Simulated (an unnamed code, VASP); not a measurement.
# Na3H in VASP and in the unnamed code

```
CELL_PARAMETERS angstrom
4.03584 0.00000 0.00000
0.00000 4.03584 0.00000
0.00000 0.00000 3.99436
ATOMIC_POSITIONS crystal
Na 0.00000 0.50000 0.50000
Na 0.50000 0.00000 0.50000
Na 0.50000 0.50000 0.00000
H 0.00000 0.00000 0.00000
```

Change from the starting cell: species swapped into the Cu3Pd type (P4/mmm, No. 123).

Alike in both runs: task relaxation of cell and atoms; functional PBE; k mesh 4 × 4 × 4; occupations gaussian, width 0.1 eV; no spin polarisation.

|  | VASP | unnamed code |
| --- | --- | --- |
| version | VASP 6.6.1 | unnamed code |
| potentials or method | VASP PAW PBE potentials, release 64 (Na_sv, H), cutoff 970 eV | scalar-relativistic, plane waves, PAW |
| valence electrons in the cell | 28 | 28 |

The unnamed code gave:

| Item | Value |
| --- | --- |
| gap on the k mesh at the Fermi level, each at its own relaxed structure (eV) | none |
| relaxed volume (Å³/atom) | 26.49 |
| relaxed cell length with the largest relative difference (Å) | 4.776 |

Question: What did VASP give for the same quantities?

Answer: gap on the k mesh at the Fermi level, each at its own relaxed structure (eV): none; relaxed volume (Å³/atom): 25.27; relaxed cell length with the largest relative difference (Å): 4.673.

A gap of «none» marks a metal or a gap that the smearing closes.

The k mesh is coarse, so the values compare programs but aren't converged. Noted on VASP's run: the volume moved by over 15 %.

Time and hardware:

|  | VASP | unnamed code |
| --- | --- | --- |
| wall time | not given | 11 s |
| run on | 1 core | 1 thread |
| processor | Intel Xeon 6975P-C (Granite Rapids) | Arm Neoverse V2 |
| launch command | `mpirun -np 1 vasp_std > vasp.out` | `dft run input.yaml --threads 1 --pin off --max-ram 2048MiB --backend cpu --events-out ev --progress --plain --runs-dir out` |

Each time is that of a single run on a shared host, so it is rough. The unnamed code's time covers its whole relaxation, of 8 steps. The unnamed code was a development build. These times show the scale of the cost.
